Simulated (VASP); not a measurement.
Input of a VASP 6.6.1 run:

The input POSCAR:

```
Ru
1.0
    2.7024647917      0.0000000000      0.0000000000
   -1.3512323959      2.3404031625      0.0000000000
    0.0426583901      0.0000000000      4.2658390133
Ru
2
Direct
    0.3333333334      0.6666666667      0.2500000000
    0.6666666666      0.3333333333      0.7500000000
```

Contents of INCAR.step1:

```
SYSTEM = Ru
PREC     = Accurate       ! precision mode
ENCUT    = 520            ! plane-wave cutoff, eV
ISMEAR   = 0              ! smearing method
SIGMA    = 0.1            ! smearing width, eV
LREAL    = .False.        ! projectors in reciprocal space
LASPH    = .True.         ! aspherical terms in the spheres
NELM     = 60             ! most SCF steps
NBANDS   = 21             ! bands
GGA      = PE             ! functional
ALGO     = Normal         ! electronic algorithm
EDIFF    = 1E-4           ! SCF threshold, eV
LWAVE    = .True.         ! write WAVECAR
LCHARG   = .False.        ! write CHGCAR
KPAR     = 4
```

The input INCAR.step2:

```
SYSTEM = Ru
PREC     = Accurate       ! precision mode
ENCUT    = 520            ! plane-wave cutoff, eV
EDIFF    = 1E-6           ! SCF threshold, eV
ISMEAR   = 0              ! smearing method
SIGMA    = 0.1            ! smearing width, eV
LREAL    = .False.        ! projectors in reciprocal space
LASPH    = .True.         ! aspherical terms in the spheres
NELM     = 60             ! most SCF steps
ALGO     = Normal         ! electronic algorithm
ISIF     = 2              ! what is computed and relaxed
LWAVE    = .False.        ! write WAVECAR
LCHARG   = .False.        ! write CHGCAR
METAGGA  = R2SCAN         ! meta-GGA
LMIXTAU  = .True.       
NBANDS   = 21             ! bands
ISTART   = 1            
KPAR     = 4
```

Contents of KPOINTS:

```
regular mesh
0
Gamma
  24 24 12
  0 0 0
```

Potentials or basis: VASP PAW PBE potentials, release 64 (Ru_pv).

The run is started by

```bash
$ cat potpaw_PBE.64/Ru_pv/POTCAR > POTCAR
$ cp INCAR.step1 INCAR
$ mpirun -np 4 vasp_std > vasp.out
$ cp INCAR.step2 INCAR
$ mpirun -np 4 vasp_std > vasp.out
```

**Question.** Estimate the band gap on the k mesh.

**Answer.** Zero (bands 14 and 15 overlap by 3.32 eV).

**Question.** Estimate the pressure.

**Answer.** 1.6 GPa.

Stress tensor (GPa, compression positive):
```
 1.83  0.00 -2.02
 0.00  1.83  0.00
-2.02  0.00  1.10
```

Caveat: the cell differs from its parent crystal (shear of c along a, cell held: +1.0 %, then relaxed in part); the PAW data sets were made with another functional, which shifts forces and pressure a little.

The r2SCAN single point behind this (2 atoms in its input) took 17 min on 4 MPI ranks of virtual AMD Turin. The host was shared with other jobs, which can slow a run.
